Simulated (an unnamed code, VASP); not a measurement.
CuI in VASP and in the unnamed code

INCAR

```
ALGO = Normal
EDIFF = 1E-6
ENCUT = 520
GGA = PS
GGA_COMPAT = F
ISIF = 2
ISMEAR = 0
LASPH = T
LCHARG = F
LMAXMIX = 4
LORBIT = 11
LORBMOM = T
LREAL = F
LSORBIT = T
LWAVE = F
MAGMOM = 0 0 0 0 0 0
NBANDS = 30
NELM = 150
PREC = Accurate
SIGMA = 0.01
```

The input KPOINTS:

```
k-points
0
Gamma
  6 6 6
```

POSCAR

```
CuI
1.0
    2.7905733649      2.7905733649      0.0000000000
   -2.7905733649      2.7905733649      0.0000000000
    0.0000000000      2.7905733649      2.7905733649
Cu I
1 1
Direct
    0.7500000000      0.2500000000      0.5000000000
    0.0000000000      0.0000000000      0.0000000000
```

Input for the unnamed code:

```yaml
crystal:
  lattice:
    - [2.79057336487, 2.79057336487, 0.0]
    - [-2.79057336487, 2.79057336487, 0.0]
    - [0.0, 2.79057336487, 2.79057336487]
  atoms:
    - { symbol: Cu, position: [0.75, 0.25, 0.5] }
    - { symbol: I, position: [0.0, 0.0, 0.0] }
kpoints:
  mp_grid: { grid: [6, 6, 6] }
scf:
  occupations: { method: fixed }
  convergence: { dr2_threshold: 1.0e-10 }
hamiltonian:
  xc: pbesol
  pseudopotentials: { kind: all_electron, lapw: { basis_error: 0.0005 } }
magnetization:
  noncollinear: true
  spin_orbit: true
output:
  forces: true
  stress: true
  eigenstates:
    kpoints:
      - [0.0, 0.0, 0.0]
      - [-0.5, -0.5, -0.5]
      - [-0.5, 0.5, 0.0]
      - [0.0, 0.0, -0.5]
      - [0.0, -0.5, -0.5]
      - [0.0, 0.5, 0.0]
      - [-0.5, 0.0, 0.0]
      - [-0.5, 0.0, -0.5]
  eigenvalues: true
```

Alike in both runs: task single point; functional PBEsol; k mesh 6 × 6 × 6; non-collinear spin, spin-orbit coupling.

```csv
,VASP,unnamed code
version,VASP 6.6.1,unnamed code
potentials or method,"VASP PAW PBE potentials, release 64 (Cu, I), cutoff 520 eV",all-electron LAPW
occupations,"gaussian, width 0.01 eV",fixed
```

|  | VASP | unnamed code | unnamed code less VASP |
| --- | --- | --- | --- |
| pressure (GPa) | 15.3 | 15.1 | -0.26 |

VASP's potentials were made for PBE, not for PBEsol. The unnamed code ran all-electron here, and VASP with PAW potentials.

The k mesh is coarse, so the values compare programs but aren't converged.

Run times:

|  | VASP | unnamed code |
| --- | --- | --- |
| wall time | not given | 78 s |
| run on | 1 core | 1 thread |
| processor | Intel Xeon 8259CL | Intel Xeon Platinum 8488C (Sapphire Rapids) |
| launch command | `mpirun -np 1 vasp_ncl > vasp.out` | `dft run input.yaml --threads 1 --pin off --max-ram 3072MiB --backend cpu --events-out ev --progress --plain --runs-dir out` |

Each run was timed once on a shared host, so it is rough. A time includes anything else that the run computed. The unnamed code was a development build.
